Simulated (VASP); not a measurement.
Here is a VASP 6.6.1 calculation.

File INCAR:

```
PREC     = Accurate       # precision mode
ENCUT    = 400            # plane-wave cutoff, eV
EDIFF    = 1E-6           # SCF threshold, eV
ISMEAR   = 0              # smearing method
SIGMA    = 0.1            # smearing width, eV
LREAL    = False          # projectors in reciprocal space
LASPH    = True           # aspherical terms in the spheres
NELM     = 120            # most SCF steps
ALGO     = Normal         # electronic algorithm
ISIF     = 2              # what is computed and relaxed
LWAVE    = False          # write WAVECAR
LCHARG   = False          # write CHGCAR
LDIPOL   = True         
IDIPOL   = 3            
DIPOL    = 0.5 0.5 0.340
GGA      = PE             # functional
IVDW     = 12             # dispersion correction
NBANDS   = 16             # bands
GGA_COMPAT= False        
NELMDL   = -8
```

File KPOINTS:

```
Automatic mesh
0
Gamma
  9 9 1
```

Contents of POSCAR:

```
Si
1.0
    3.8472023583      0.0000000000      0.0000000000
   -1.9236011791      3.3317749758      0.0000000000
    0.0000000000      0.0000000000     18.4446971457
Si
4
Direct
    0.3333333333      0.6666666666      0.2887051744
    0.6666666667      0.3333333334      0.2439725610
    0.0000000000      1.5000000000      0.4359980005
    0.3333333333      1.1666666666      0.3912677094
```

Potentials or basis: VASP PAW PBE potentials, release 64 (Si).

The run is started by

```console
$ cat potpaw_PBE.64/Si/POTCAR > POTCAR
$ mpirun -np 1 vasp_std > vasp.out
```

Q: Predict the largest force.

A: 0.389 eV/Å.

Q: What does it give for the band gap on the k mesh?

A: Zero (bands 8 and 9 overlap by 0.51 eV).

Q: What does it give for the dispersion energy per atom?

A: -0.258 eV.

Forces in eV/Å, atoms in the order of the input:
```
Si  -0.337 -0.194 -0.003
Si  -0.140 -0.081  0.009
Si   0.140  0.081 -0.009
Si   0.337  0.194  0.003
```

Caveat: the cell differs from its parent crystal (layers slid over each other, then relaxed in part).

Cost: the PBE+D3(BJ) single point behind this (4 atoms in its input) needed 2.7 min of wall time on one MPI rank of Intel Xeon 8481C. The host was shared with other jobs, which can slow a run.
